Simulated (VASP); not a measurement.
# YTaSe3 (P6_3/mmc) in VASP: further runs

YTaSe3 is run at these levels: PBE; tasks: single point, relaxation of cell and atoms.

Program: VASP 6.6.1. These are calculated values, not measurements. Logs are shortened: lines on timing, memory, paths and dates and some standing lists are left out, and cuts for length are marked.

### 1 The cell of the first run

It takes space group P6_3/mmc (No. 194, hexagonal). The conventional cell has a = 7.012 Å, b = 7.012 Å, c = 5.456 Å, α = 90.00°, β = 90.00°, γ = 120.00°. Within 4.3 Å of Y (site symmetry -6m2) lie 12 Se at 3.27 to 3.51 Å and 6 Ta at 4.27 Å. Ta (site symmetry -3m) has 6 Se at 2.63 Å and 2 Ta at 2.73 Å within 3.5 Å. Se (site symmetry mm2) has 2 Ta at 2.63 Å and 6 Se at 3.13 to 3.53 Å and 4 Y at 3.27 to 3.51 Å within 3.6 Å.

### 2 Single point, PBE

Contents of INCAR:

```
PREC = Accurate ; ENCUT = 520
EDIFF = 1E-6 ; ISMEAR = 0
SIGMA = 0.1 ; LREAL = F
LASPH = T ; NELM = 60
ALGO = Normal ; ISIF = 2
LWAVE = F ; LCHARG = F
GGA = PE ; NBANDS = 51
```

Contents of KPOINTS:

```
regular mesh
0
Gamma
  3 3 4
```

Contents of POSCAR:

```
YTaSe3
1.0
    7.0121401650      0.0000000000      0.0000000000
   -3.5060700825      6.0726915178      0.0000000000
    0.0000000000      0.0000000000      5.4560957884
Y Ta Se
2 2 6
Direct
    0.3333333333      0.6666666667      0.7500000000
    0.6666666667      0.3333333333      0.2500000000
    0.0000000000      0.0000000000      0.0000000000
    0.0000000000      0.0000000000      0.5000000000
    0.8153313573      0.6306627146      0.7500000000
    0.3693372854      0.1846686427      0.7500000000
    0.8153313573      0.1846686427      0.7500000000
    0.1846686427      0.3693372854      0.2500000000
    0.6306627146      0.8153313573      0.2500000000
    0.1846686427      0.8153313573      0.2500000000
```

Potentials or basis: VASP PAW PBE potentials, release 64 (Y_sv, Ta_pv, Se).

Command:

```
cat potpaw_PBE.64/Y_sv/POTCAR potpaw_PBE.64/Ta_pv/POTCAR potpaw_PBE.64/Se/POTCAR > POTCAR
mpirun -np 1 vasp_std > vasp.out
```

OUTCAR:

```text
PREC = Accurate
   ENCUT = 520
   EDIFF = 1E-6
   ISMEAR = 0
   LREAL = F
   LASPH = T
   NELM = 60
   ISIF = 2
   GGA = PE

 ion  position               nearest neighbor table
   1  0.333  0.667  0.750-  10 3.27  10 3.27   9 3.27   9 3.27   8 3.27   8 3.27   5 3.51   6 3.51
                             7 3.51   7 3.51   5 3.51   6 3.51
   2  0.667  0.333  0.250-   7 3.27   7 3.27   6 3.27   6 3.27   5 3.27   5 3.27   8 3.51   9 3.51
                            10 3.51  10 3.51   8 3.51   9 3.51
   3  0.000  0.000  0.000-   7 2.63  10 2.63   9 2.63   6 2.63   5 2.63   8 2.63   4 2.73   4 2.73

   4  0.000  0.000  0.500-   7 2.63  10 2.63   9 2.63   6 2.63   5 2.63   8 2.63   3 2.73   3 2.73

   5  0.815  0.631  0.750-   3 2.63   4 2.63   2 3.27   2 3.27   1 3.51   1 3.51
   6  0.369  0.185  0.750-   3 2.63   4 2.63   2 3.27   2 3.27   1 3.51   1 3.51
   7  0.815  0.185  0.750-   3 2.63   4 2.63   2 3.27   2 3.27   1 3.51   1 3.51
   8  0.185  0.369  0.250-   3 2.63   4 2.63   1 3.27   1 3.27   2 3.51   2 3.51
   9  0.631  0.815  0.250-   3 2.63   4 2.63   1 3.27   1 3.27   2 3.51   2 3.51
  10  0.185  0.815  0.250-   3 2.63   4 2.63   1 3.27   1 3.27   2 3.51   2 3.51

  LATTYP: Found a hexagonal cell.
 ALAT       =     7.0121401650
 C/A-ratio  =     0.7780928019

  Lattice vectors:

 A1 = (   7.0121401650,   0.0000000000,   0.0000000000)
 A2 = (  -3.5060700825,   6.0726915178,   0.0000000000)
 A3 = (   0.0000000000,   0.0000000000,   5.4560957884)

Analysis of symmetry for initial positions (statically):
=====================================================================
 Subroutine PRICEL returns:
 Original cell was already a primitive cell.

 Routine SETGRP: Setting up the symmetry group for a
 hexagonal supercell.

 Subroutine GETGRP returns: Found 24 space group operations
 (whereof 12 operations were pure point group operations)
 out of a pool of 24 trial point group operations.

The static configuration has the point symmetry D_3d.
 The point group associated with its full space group is D_6h.

Analysis of symmetry for dynamics (positions and initial velocities):
=====================================================================
 Subroutine PRICEL returns:
 Original cell was already a primitive cell.

 Routine SETGRP: Setting up the symmetry group for a
 hexagonal supercell.

 Subroutine GETGRP returns: Found 24 space group operations
 (whereof 12 operations were pure point group operations)
 out of a pool of 24 trial point group operations.

The dynamic configuration has the point symmetry D_3d.
 The point group associated with its full space group is D_6h.

 Subroutine INISYM returns: Found 24 space group operations
 (whereof 12 operations are pure point group operations),
 and found     1 'primitive' translations

----------------------------------------------------------------------------------------

                                     Primitive cell

  volume of cell :     232.3345

  direct lattice vectors                    reciprocal lattice vectors
     7.012140165  0.000000000  0.000000000     0.142609813  0.082335814  0.000000000
    -3.506070082  6.072691518  0.000000000     0.000000000  0.164671628  0.000000000
     0.000000000  0.000000000  5.456095788     0.000000000  0.000000000  0.183281240

  length of vectors
     7.012140165  7.012140165  5.456095788     0.164671628  0.164671628  0.183281240

  position of ions in fractional coordinates (direct lattice)
     0.333333333  0.666666667  0.750000000
     0.666666667  0.333333333  0.250000000
     0.000000000  0.000000000  0.000000000
     0.000000000  0.000000000  0.500000000
     0.815331357  0.630662715  0.750000000
     0.369337285  0.184668643  0.750000000
     0.815331357  0.184668643  0.750000000
     0.184668643  0.369337285  0.250000000
     0.630662715  0.815331357  0.250000000
     0.184668643  0.815331357  0.250000000

  ion indices of the primitive-cell ions
   primitive index   ion index
                 1           1
                 2           2
                 3           3
                 4           4
                 5           5
                 6           6
                 7           7
                 8           8
                 9           9
                10          10

----------------------------------------------------------------------------------------

 KPOINTS: regular mesh

Automatic generation of k-mesh.
 Grid dimensions read from file:
 generate k-points for:    3    3    4

 Generating k-lattice:

  Cartesian coordinates                     Fractional coordinates (reciprocal lattice)
     0.047536604  0.027445271  0.000000000     0.333333333  0.000000000  0.000000000
     0.000000000  0.054890543  0.000000000     0.000000000  0.333333333  0.000000000
     0.000000000  0.000000000  0.045820310     0.000000000  0.000000000  0.250000000

  Length of vectors
     0.054890543  0.054890543  0.045820310

  Shift w.r.t. Gamma in fractional coordinates (k-lattice)
     0.000000000  0.000000000  0.000000000

 Subroutine IBZKPT returns following result:
 ===========================================

 Found      9 irreducible k-points:

 Following reciprocal coordinates:
            Coordinates               Weight
  0.000000  0.000000  0.000000      1.000000
  0.333333  0.000000  0.000000      6.000000
  0.333333  0.333333  0.000000      2.000000
  0.000000  0.000000  0.250000      2.000000
  0.333333  0.000000  0.250000     12.000000
  0.333333  0.333333  0.250000      4.000000
  0.000000  0.000000  0.500000      1.000000
  0.333333  0.000000  0.500000      6.000000
  0.333333  0.333333  0.500000      2.000000
   k-points           NKPTS =      9   k-points in BZ     NKDIM =      9   number of bands    NBANDS=     51
   number of dos      NEDOS =    301   number of ions     NIONS =     10
   total plane-waves  NPLWV = 122472
   dimension x,y,z NGX =    54 NGY =   54 NGZ =   42
   dimension x,y,z NGXF=   108 NGYF=  108 NGZF=   84
   ions per type =               2   2   6
   NGX,Y,Z   is equivalent  to a cutoff of  12.80, 12.80, 12.80 a.u.
   NGXF,Y,Z  is equivalent  to a cutoff of  25.60, 25.60, 25.59 a.u.
 SYSTEM =  unknown system
   PREC   = accura    normal or accurate (medium, high low for compatibility)
   ISTART =      0    job   : 0-new  1-cont  2-samecut
   ICHARG =      2    charge: 1-file 2-atom 10-const
   ISPIN  =      1    spin polarized calculation?
   LNONCOLLINEAR =      F non collinear calculations
   LSORBIT =      F    spin-orbit coupling
   LASPH  =      T    aspherical Exc in radial PAW
   ENCUT  =  520.0 eV  38.22 Ry    6.18 a.u.  13.04 13.04 10.14*2*pi/ulx,y,z
   NELM   =     60;   NELMIN=  2; NELMDL= -5     # of ELM steps
   EDIFF  = 0.1E-05   stopping-criterion for ELM
   LREAL  =      F    real-space projection
   EDIFFG = 0.1E-04   stopping-criterion for IOM
   NSW    =      0    number of steps for IOM
   IBRION =     -1    ionic relax: 0-MD 1-quasi-New 2-CG
   NFREE  =      0    steps in history (QN), initial steepest desc. (CG)
   ISIF   =      2    stress and relaxation
   ISYM   =      2    0-nonsym 1-usesym 2-fastsym
   POTIM  = 0.5000    time-step for ionic-motion
   TEBEG  =    0.0;   TEEND  =   0.0 temperature during run
   PSTRESS=    0.0 pullay stress
   NELECT =      80.0000    total number of electrons
   NUPDOWN=      -1.0000    fix difference up-down
   EMIN   =  10.00;   EMAX   =-10.00  energy-range for DOS
   EFERMI =   0.00;   METHOD = LEGACY
   ISMEAR =     0;   SIGMA  =   0.10  broadening in eV -4-tet -1-fermi 0-gaus
   EFERMI_NEDOS =   21; number of points for ismear=-14 and -15
   IALGO  =     38    algorithm
   IMIX   =      4    mixing-type and parameters
     AMIX     =   0.40;   BMIX     =  1.00
     AMIX_MAG =   1.60;   BMIX_MAG =  1.00
  volume/ion in A,a.u.               =      23.23       156.79
  Fermi-wavevector in a.u.,A,eV,Ry     =   1.147449  2.168365 17.913978  1.316640
  Thomas-Fermi vector in A             =   2.284129
   LORBIT       =      0    0 simple, 1 ext, 2 COOP (PROOUT), +10 PAW based schemes
   GGA     = PE    functional components
   LHFCALC =     F    Hartree Fock is set to
   AEXX    =    0.0000 exact exchange contribution
   IVDW    =     0    specifies the selected vdW correction
   LEPSILON=     F    determine dielectric tensor
   LRPA    =     F    only Hartree local field effects (RPA)
 non-spin polarized calculation
 Gauss-broadening in eV      SIGMA  =   0.10
  energy-cutoff  :      520.00
  volume of cell :      232.33
 maximum number of plane-waves:      6297
 NGX is ok and might be reduce to    54

 number of electron      79.9999993 magnetization

 Free energy of the ion-electron system (eV)
  ---------------------------------------------------
  ext. energy  EPLUGINS =         0.00000000
  ---------------------------------------------------
  free energy    TOTEN  =       -65.65876296 eV

  energy without entropy =      -65.64599621  energy(sigma->0) =      -65.65237958

 E-fermi :   5.5870     XC(G=0): -10.2183

 val. band max:        5.5374494010   @ k =   0.0000   0.0000   0.2500
 cond. band min:       5.5959909562   @ k =   0.3333   0.3333   0.5000
 fundamental gap:      0.0585415552
 Fermi energy:         5.5870457783

 k-point     1 :       0.0000    0.0000    0.0000
  band No.  band energies     occupation
      1     -39.6382      2.00000
      2     -39.6375      2.00000
      3     -30.3150      2.00000
      4     -29.9801      2.00000
      5     -29.9801      2.00000
      6     -29.8201      2.00000
[... 43 lines left out ...]
     50       6.8057      0.00000
     51       7.2431      0.00000

 k-point     2 :       0.3333    0.0000    0.0000
  band No.  band energies     occupation
      1     -39.6381      2.00000
      2     -39.6377      2.00000
      3     -30.3150      2.00000
      4     -29.9801      2.00000
      5     -29.9801      2.00000
      6     -29.8201      2.00000
[... 370 lines left out ...]
 k-point     9 :       0.3333    0.3333    0.5000
  band No.  band energies     occupation
      1     -39.6378      2.00000
      2     -39.6378      2.00000
      3     -29.9008      2.00000
      4     -29.9008      2.00000
      5     -29.9008      2.00000
      6     -29.9008      2.00000
[... 43 lines left out ...]
     50       6.8856      0.00000
     51       7.0129      0.00000

------------------------ aborting loop because EDIFF is reached ----------------------------------------

  FORCE on cell =-STRESS in cart. coord.  units (eV):
  Direction    XX          YY          ZZ          XY          YZ          ZX
  --------------------------------------------------------------------------------------
  -------------------------------------------------------------------------------------
  Total        0.1725970      0.1725970      0.1998405      0.0000000      0.0000000      0.0000000
  in kB        1.1902276      1.1902276      1.3780989      0.0000000      0.0000000      0.0000000
  external PRESSURE =       1.2528514 kB  Pullay stress =       0.0000000 kB

 VOLUME and BASIS-vectors are now :
 -----------------------------------------------------------------------------
  energy-cutoff  :      520.00
  volume of cell :      232.33
      direct lattice vectors                 reciprocal lattice vectors
     7.012140165  0.000000000  0.000000000     0.142609813  0.082335814  0.000000000
    -3.506070082  6.072691518  0.000000000     0.000000000  0.164671628  0.000000000
     0.000000000  0.000000000  5.456095788     0.000000000  0.000000000  0.183281240

 POSITION                                       TOTAL-FORCE (eV/Angst)
 -----------------------------------------------------------------------------------
     -0.00000      4.04846      4.09207         0.000000      0.000000     -0.000000
      3.50607      2.02423      1.36402         0.000000      0.000000     -0.000000
      0.00000      0.00000      0.00000         0.000000      0.000000     -0.000000
      0.00000      0.00000      2.72805         0.000000      0.000000     -0.000000
      3.50607      3.82982      4.09207        -0.000000     -0.028886     -0.000000
      1.94238      1.12144      4.09207         0.025016      0.014443     -0.000000
      5.06976      1.12144      4.09207        -0.025016      0.014443      0.000000
     -0.00000      2.24287      1.36402         0.000000      0.028886      0.000000
      1.56369      4.95126      1.36402        -0.025016     -0.014443     -0.000000
     -1.56369      4.95126      1.36402         0.025016     -0.014443      0.000000
 -----------------------------------------------------------------------------------
    total drift:                               -0.000001      0.000000     -0.000000

  FREE ENERGIE OF THE ION-ELECTRON SYSTEM (eV)
  ---------------------------------------------------
  free  energy   TOTEN  =       -65.6587629567 eV

  energy  without entropy=      -65.6459962127  energy(sigma->0) =      -65.65237958
```

Run time: 2.4 min. Hardware: 1 thread of Intel Xeon Platinum 8559C (Emerald Rapids), shared host; peak memory 0.4 GiB.

Results:

| Property | Result |
| --- | --- |
| Free energy | -65.6588 eV |
| Pressure | 0.1 GPa |
| Largest force | 0.029 eV/Å |
| Band gap on the k mesh | zero (bands 40 and 41 overlap by 1.19 eV) |

Forces in eV/Å, atoms in the order of the input:
```
Y    0.000  0.000  0.000
Y    0.000  0.000  0.000
Ta   0.000  0.000  0.000
Ta   0.000  0.000  0.000
Se   0.000 -0.029  0.000
Se   0.025  0.014  0.000
Se  -0.025  0.014  0.000
Se   0.000  0.029  0.000
Se  -0.025 -0.014  0.000
Se   0.025 -0.014  0.000
```

Caveat: spin-orbit coupling is left out, which moves the levels of the heavy elements.

### 3 Single point, PBE

This run uses another cell than the first one, of 29.77 Å³/atom.

Contents of INCAR:

```
PREC = Accurate
ENCUT = 520
EDIFF = 1E-6
ISMEAR = 0
SIGMA = 0.1
LREAL = False
LASPH = True
NELM = 80
ALGO = Normal
ISIF = 2
LWAVE = False
LCHARG = False
GGA = PE
NBANDS = 51
```

KPOINTS is that of step 2.

Contents of POSCAR:

```
YTaSe3
1.0
    7.4245050000      0.0000000000      0.0000000000
   -3.7122525000      6.4298099400      0.0000000000
    0.0000000000      0.0000000000      6.2365842000
Y Ta Se
2 2 6
Direct
    0.3333333300      0.6666666700      0.7500000000
    0.6666666700      0.3333333300      0.2500000000
    0.0000000000      0.0000000000      0.0000000000
    0.0000000000      0.0000000000      0.5000000000
    0.8333333300      0.6666666700      0.7500000000
    0.3333333300      0.1666666700      0.7500000000
    0.8333333300      0.1666666700      0.7500000000
    0.1666666700      0.3333333300      0.2500000000
    0.6666666700      0.8333333300      0.2500000000
    0.1666666700      0.8333333300      0.2500000000
```

Potentials or basis: VASP PAW PBE potentials, release 64 (Y_sv, Ta_pv, Se).

Command:

```
cat potpaw_PBE.64/Y_sv/POTCAR potpaw_PBE.64/Ta_pv/POTCAR potpaw_PBE.64/Se/POTCAR > POTCAR
mpirun -np 1 vasp_std > vasp.out
```

Wall time 2.7 min (1 thread of Intel Xeon Platinum 8559C (Emerald Rapids), shared host); peak memory 0.45 GiB.

The run converged. Its results:

| Property | Result |
| --- | --- |
| Free energy | -62.9471 eV |
| Pressure | -7.3 GPa |
| Largest force | 0.450 eV/Å |
| Band gap on the k mesh | zero (bands 40 and 41 overlap by 0.75 eV) |

Forces in eV/Å, atoms in the order of the input:
```
Y    0.000  0.000  0.000
Y    0.000  0.000  0.000
Ta   0.000  0.000  0.000
Ta   0.000  0.000  0.000
Se   0.000 -0.450  0.000
Se   0.390  0.225  0.000
Se  -0.390  0.225  0.000
Se   0.000  0.450  0.000
Se  -0.390 -0.225  0.000
Se   0.390 -0.225  0.000
```

Stress tensor (GPa, compression positive):
```
-6.14  0.00  0.00
 0.00 -6.14  0.00
 0.00  0.00 -9.60
```

Levels at points of the mesh, in eV from the Fermi level:
| k point | band 38 | band 39 | band 40 | band 41 | band 42 | band 43 |
| --- | --- | --- | --- | --- | --- | --- |
| (0.00, 0.00, 0.00) | -1.51 | -0.95 | -0.43 | -0.43 | -0.24 | 0.00 |
| (0.00, 0.00, 0.50) | -1.48 | -0.32 | -0.32 | 0.08 | 0.08 | 0.08 |

Caveat: the cell stands under tension; spin-orbit coupling is left out, which moves the levels of the heavy elements.

[end of part 1 of 2]

The gap in the log of VASP goes by the Fermi energy; the results here count the filled bands.